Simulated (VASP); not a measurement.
# WS2 in VASP: single point with PBE

Aim: the single point of WS2 with PBE.

Everything below comes from runs of VASP 6.6.1. Logs are shortened: lines on timing, memory, paths and dates and some standing lists are left out, and cuts for length are marked.

## Step 1: The cell of the first run

The cell holds a slab with vacuum, 6 atoms: a = 3.183 Å, b = 3.183 Å, c = 23.669 Å, α = 90.00°, β = 90.00°, γ = 120.00°.

## Step 2: Single point, PBE

File INCAR:

```
PREC = Accurate
ENCUT = 500
EDIFF = 1E-6
ISMEAR = 0
SIGMA = 0.05
LREAL = F
LASPH = T
NELM = 120
ALGO = Normal
ISIF = 2
LWAVE = F
LCHARG = F
GGA = PE
NBANDS = 35
GGA_COMPAT = F
```

File KPOINTS:

```
Automatic mesh
0
Gamma
  18 18 2
```

File POSCAR:

```
WS2
1.0
    3.1832085600      0.0000000000      0.0000000000
   -1.5916042800      2.7567394800      0.0000000000
    0.0000000000      0.0000000000     23.6687632500
W S
2 4
Direct
    0.3333333300      0.6666666700      0.6373175400
    0.6666666700      0.3333333300      0.3626824600
    0.3333333300      0.6666666700      0.2968161100
    0.6666666700      0.3333333300      0.5714418300
    0.3333333300      0.6666666700      0.4285581700
    0.6666666700      0.3333333300      0.7031838900
```

Potentials or basis: VASP PAW PBE potentials, release 64 (W_sv, S).

The run is started by

```sh
cat potpaw_PBE.64/W_sv/POTCAR potpaw_PBE.64/S/POTCAR > POTCAR
mpirun -np 1 vasp_std > vasp.out
```

OUTCAR:

```text
PREC = Accurate
   ENCUT = 500
   EDIFF = 1E-6
   ISMEAR = 0
   LREAL = F
   LASPH = T
   NELM = 120
   ISIF = 2
   GGA = PE

 ion  position               nearest neighbor table
   1  0.333  0.667  0.637-   6 2.41   6 2.41   6 2.41   4 2.41   4 2.41   4 2.41
   2  0.667  0.333  0.363-   3 2.41   3 2.41   3 2.41   5 2.41   5 2.41   5 2.41
   3  0.333  0.667  0.297-   2 2.41   2 2.41   2 2.41
   4  0.667  0.333  0.571-   1 2.41   1 2.41   1 2.41
   5  0.333  0.667  0.429-   2 2.41   2 2.41   2 2.41
   6  0.667  0.333  0.703-   1 2.41   1 2.41   1 2.41

  LATTYP: Found a hexagonal cell.
 ALAT       =     3.1832085600
 C/A-ratio  =     7.4355050270

  Lattice vectors:

 A1 = (   3.1832085600,   0.0000000000,   0.0000000000)
 A2 = (  -1.5916042800,   2.7567394800,   0.0000000000)
 A3 = (   0.0000000000,   0.0000000000,  23.6687632500)

Analysis of symmetry for initial positions (statically):
=====================================================================
 Subroutine PRICEL returns:
 Original cell was already a primitive cell.

 Routine SETGRP: Setting up the symmetry group for a
 hexagonal supercell.

 Subroutine GETGRP returns: Found 12 space group operations
 (whereof 12 operations were pure point group operations)
 out of a pool of 24 trial point group operations.

The static configuration has the point symmetry D_3d.

Analysis of symmetry for dynamics (positions and initial velocities):
=====================================================================
 Subroutine PRICEL returns:
 Original cell was already a primitive cell.

 Routine SETGRP: Setting up the symmetry group for a
 hexagonal supercell.

 Subroutine GETGRP returns: Found 12 space group operations
 (whereof 12 operations were pure point group operations)
 out of a pool of 24 trial point group operations.

The dynamic configuration has the point symmetry D_3d.

 Subroutine INISYM returns: Found 12 space group operations
 (whereof 12 operations are pure point group operations),
 and found     1 'primitive' translations

----------------------------------------------------------------------------------------

                                     Primitive cell

  volume of cell :     207.6999

  direct lattice vectors                    reciprocal lattice vectors
     3.183208560  0.000000000  0.000000000     0.314148439  0.181373686  0.000000000
    -1.591604280  2.756739480  0.000000000     0.000000000  0.362747371  0.000000000
     0.000000000  0.000000000 23.668763250     0.000000000  0.000000000  0.042249778

  length of vectors
     3.183208560  3.183208561 23.668763250     0.362747372  0.362747371  0.042249778

  position of ions in fractional coordinates (direct lattice)
     0.333333330  0.666666670  0.637317540
     0.666666670  0.333333330  0.362682460
     0.333333330  0.666666670  0.296816110
     0.666666670  0.333333330  0.571441830
     0.333333330  0.666666670  0.428558170
     0.666666670  0.333333330  0.703183890

  ion indices of the primitive-cell ions
   primitive index   ion index
                 1           1
                 2           2
                 3           3
                 4           4
                 5           5
                 6           6

----------------------------------------------------------------------------------------

 KPOINTS: Automatic mesh

Automatic generation of k-mesh.
 Grid dimensions read from file:
 generate k-points for:   18   18    2

 Generating k-lattice:

  Cartesian coordinates                     Fractional coordinates (reciprocal lattice)
     0.017452691  0.010076316  0.000000000     0.055555556  0.000000000  0.000000000
     0.000000000  0.020152632  0.000000000     0.000000000  0.055555556  0.000000000
     0.000000000  0.000000000  0.021124889     0.000000000  0.000000000  0.500000000

  Length of vectors
     0.020152632  0.020152632  0.021124889

  Shift w.r.t. Gamma in fractional coordinates (k-lattice)
     0.000000000  0.000000000  0.000000000

 Subroutine IBZKPT returns following result:
 ===========================================

 Found     74 irreducible k-points:

 Following reciprocal coordinates:
            Coordinates               Weight
  0.000000  0.000000  0.000000      1.000000
  0.055556 -0.000000  0.000000      6.000000
  0.111111 -0.000000  0.000000      6.000000
  0.166667  0.000000  0.000000      6.000000
  0.222222  0.000000  0.000000      6.000000
  0.277778  0.000000  0.000000      6.000000
[... 16 lines left out ...]
  0.333333  0.111111  0.000000     12.000000
  0.388889  0.111111  0.000000     12.000000
 [... further k-points ...]
   k-points           NKPTS =     74   k-points in BZ     NKDIM =     74   number of bands    NBANDS=     35
   number of dos      NEDOS =    301   number of ions     NIONS =      6
   total plane-waves  NPLWV = 103680
   dimension x,y,z NGX =    24 NGY =   24 NGZ =  180
   dimension x,y,z NGXF=    48 NGYF=   48 NGZF=  360
   ions per type =               2   4
   NGX,Y,Z   is equivalent  to a cutoff of  12.53, 12.53, 12.64 a.u.
   NGXF,Y,Z  is equivalent  to a cutoff of  25.07, 25.07, 25.29 a.u.
 SYSTEM =  unknown system
   PREC   = accura    normal or accurate (medium, high low for compatibility)
   ISTART =      0    job   : 0-new  1-cont  2-samecut
   ICHARG =      2    charge: 1-file 2-atom 10-const
   ISPIN  =      1    spin polarized calculation?
   LNONCOLLINEAR =      F non collinear calculations
   LSORBIT =      F    spin-orbit coupling
   LASPH  =      T    aspherical Exc in radial PAW
   ENCUT  =  500.0 eV  36.75 Ry    6.06 a.u.   5.80  5.80 43.15*2*pi/ulx,y,z
   NELM   =    120;   NELMIN=  2; NELMDL= -5     # of ELM steps
   EDIFF  = 0.1E-05   stopping-criterion for ELM
   LREAL  =      F    real-space projection
   EDIFFG = 0.1E-04   stopping-criterion for IOM
   NSW    =      0    number of steps for IOM
   IBRION =     -1    ionic relax: 0-MD 1-quasi-New 2-CG
   NFREE  =      0    steps in history (QN), initial steepest desc. (CG)
   ISIF   =      2    stress and relaxation
   ISYM   =      2    0-nonsym 1-usesym 2-fastsym
   POTIM  = 0.5000    time-step for ionic-motion
   TEBEG  =    0.0;   TEEND  =   0.0 temperature during run
   PSTRESS=    0.0 pullay stress
   NELECT =      52.0000    total number of electrons
   NUPDOWN=      -1.0000    fix difference up-down
   EMIN   =  10.00;   EMAX   =-10.00  energy-range for DOS
   EFERMI =   0.00;   METHOD = LEGACY
   ISMEAR =     0;   SIGMA  =   0.05  broadening in eV -4-tet -1-fermi 0-gaus
   EFERMI_NEDOS =   21; number of points for ismear=-14 and -15
   IALGO  =     38    algorithm
   IMIX   =      4    mixing-type and parameters
     AMIX     =   0.40;   BMIX     =  1.00
     AMIX_MAG =   1.60;   BMIX_MAG =  1.00
  volume/ion in A,a.u.               =      34.62       233.60
  Fermi-wavevector in a.u.,A,eV,Ry     =   1.031804  1.949827 14.485024  1.064619
  Thomas-Fermi vector in A             =   2.165970
   LORBIT       =      0    0 simple, 1 ext, 2 COOP (PROOUT), +10 PAW based schemes
   GGA     = PE    functional components
   LHFCALC =     F    Hartree Fock is set to
   AEXX    =    0.0000 exact exchange contribution
   IVDW    =     0    specifies the selected vdW correction
   LEPSILON=     F    determine dielectric tensor
   LRPA    =     F    only Hartree local field effects (RPA)
 non-spin polarized calculation
 Gauss-broadening in eV      SIGMA  =   0.05
  energy-cutoff  :      500.00
  volume of cell :      207.70
 maximum number of plane-waves:      5306
 NGX is ok and might be reduce to    24

 number of electron      52.0000000 magnetization

 Free energy of the ion-electron system (eV)
  ---------------------------------------------------
  ext. energy  EPLUGINS =         0.00000000
  ---------------------------------------------------
  free energy    TOTEN  =       -47.33106394 eV

  energy without entropy =      -47.33106394  energy(sigma->0) =      -47.33106394

 E-fermi :   1.3774     XC(G=0):  -6.1316

 val. band max:        1.0371743431   @ k =   0.0000   0.0000   0.0000
 cond. band min:       2.5195938684   @ k =   0.3333   0.3333   0.0000
 fundamental gap:      1.4824195253
 Fermi energy:         1.3774463925

 k-point     1 :       0.0000    0.0000    0.0000
  band No.  band energies     occupation
      1     -73.2887      2.00000
      2     -73.2887      2.00000
      3     -37.5262      2.00000
      4     -37.5262      2.00000
      5     -37.3810      2.00000
      6     -37.3810      2.00000
[... 27 lines left out ...]
     34       3.8190      0.00000
     35       5.7567      0.00000

 k-point     2 :       0.0556   -0.0000    0.0000
  band No.  band energies     occupation
      1     -73.2882      2.00000
      2     -73.2882      2.00000
      3     -37.5244      2.00000
      4     -37.5244      2.00000
      5     -37.3913      2.00000
      6     -37.3913      2.00000
[... 27 lines left out ...]
     34       3.7735      0.00000
     35       5.9029      0.00000

 k-point     3 :       0.1111   -0.0000    0.0000
  band No.  band energies     occupation
      1     -73.2868      2.00000
      2     -73.2867      2.00000
      3     -37.5191      2.00000
      4     -37.5191      2.00000
      5     -37.4208      2.00000
      6     -37.4207      2.00000
[... 27 lines left out ...]
     34       3.9893      0.00000
     35       6.1683      0.00000
[... 723 lines left out ...]
 k-point    23 :       0.3333    0.1111    0.0000
  band No.  band energies     occupation
      1     -73.2734      2.00000
      2     -73.2734      2.00000
      3     -37.6675      2.00000
      4     -37.6675      2.00000
      5     -37.4724      2.00000
      6     -37.4724      2.00000
[... 27 lines left out ...]
     34       5.5673      0.00000
     35       6.9778      0.00000

 k-point    24 :       0.3889    0.1111    0.0000
  band No.  band energies     occupation
      1     -73.2720      2.00000
      2     -73.2720      2.00000
      3     -37.6918      2.00000
      4     -37.6918      2.00000
      5     -37.4810      2.00000
      6     -37.4810      2.00000
[... 27 lines left out ...]
     34       5.4531      0.00000
     35       6.3654      0.00000

 [... further k-points ...]

------------------------ aborting loop because EDIFF is reached ----------------------------------------

  FORCE on cell =-STRESS in cart. coord.  units (eV):
  Direction    XX          YY          ZZ          XY          YZ          ZX
  --------------------------------------------------------------------------------------
  -------------------------------------------------------------------------------------
  Total        0.8952856      0.8952856      1.8847908      0.0000000      0.0000000     -0.0000000
  in kB        6.9061468      6.9061468     14.5390942      0.0000000      0.0000000     -0.0000000
  external PRESSURE =       9.4504626 kB  Pullay stress =       0.0000000 kB

 VOLUME and BASIS-vectors are now :
 -----------------------------------------------------------------------------
  energy-cutoff  :      500.00
  volume of cell :      207.70
      direct lattice vectors                 reciprocal lattice vectors
     3.183208560  0.000000000  0.000000000     0.314148439  0.181373686  0.000000000
    -1.591604280  2.756739480  0.000000000     0.000000000  0.362747371  0.000000000
     0.000000000  0.000000000 23.668763250     0.000000000  0.000000000  0.042249778

 POSITION                                       TOTAL-FORCE (eV/Angst)
 -----------------------------------------------------------------------------------
     -0.00000      1.83783     15.08452        -0.000000      0.000000      0.012565
      1.59160      0.91891      8.58425         0.000000     -0.000000     -0.012565
     -0.00000      1.83783      7.02527        -0.000000      0.000000     -0.274601
      1.59160      0.91891     13.52532         0.000000      0.000000     -0.229219
     -0.00000      1.83783     10.14344        -0.000000     -0.000000      0.229219
      1.59160      0.91891     16.64349         0.000000     -0.000000      0.274601
 -----------------------------------------------------------------------------------
    total drift:                                0.000000     -0.000000      0.000000

  FREE ENERGIE OF THE ION-ELECTRON SYSTEM (eV)
  ---------------------------------------------------
  free  energy   TOTEN  =       -47.3310639449 eV

  energy  without entropy=      -47.3310639449  energy(sigma->0) =      -47.33106394
```

It took 12 min on 1 thread of AMD EPYC 7R43 (Zen 3), shared host; peak memory 0.55 GiB.

Results:

```yaml
Free_energy: -47.3311 eV
Largest_force: 0.275 eV/Å
Band_gap_on_the_k_mesh: 1.48 eV (least direct gap 1.77 eV)
```

Forces on the atoms (eV/Å):
```
W    0.000  0.000  0.013
W    0.000  0.000 -0.013
S    0.000  0.000 -0.275
S    0.000  0.000 -0.229
S    0.000  0.000  0.229
S    0.000  0.000  0.275
```

Levels at points of the mesh, in eV from the valence-band top:
| k point | band 24 | band 25 | band 26 | band 27 | band 28 | band 29 |
| --- | --- | --- | --- | --- | --- | --- |
| (0.00, 0.00, 0.00) | -1.97 | -0.48 | 0.00 | 2.58 | 2.58 | 2.58 |
| (0.50, 0.00, 0.00) | -1.59 | -1.27 | -1.22 | 2.53 | 2.54 | 2.96 |
| (0.00, 0.00, 0.50) | -1.97 | -0.48 | 0.00 | 2.58 | 2.58 | 2.58 |
| (0.50, 0.00, 0.50) | -1.59 | -1.27 | -1.22 | 2.53 | 2.54 | 2.96 |

Caveat: there is no dipole correction, which matters where the two faces differ; spin-orbit coupling is left out, which moves the levels of the heavy elements.
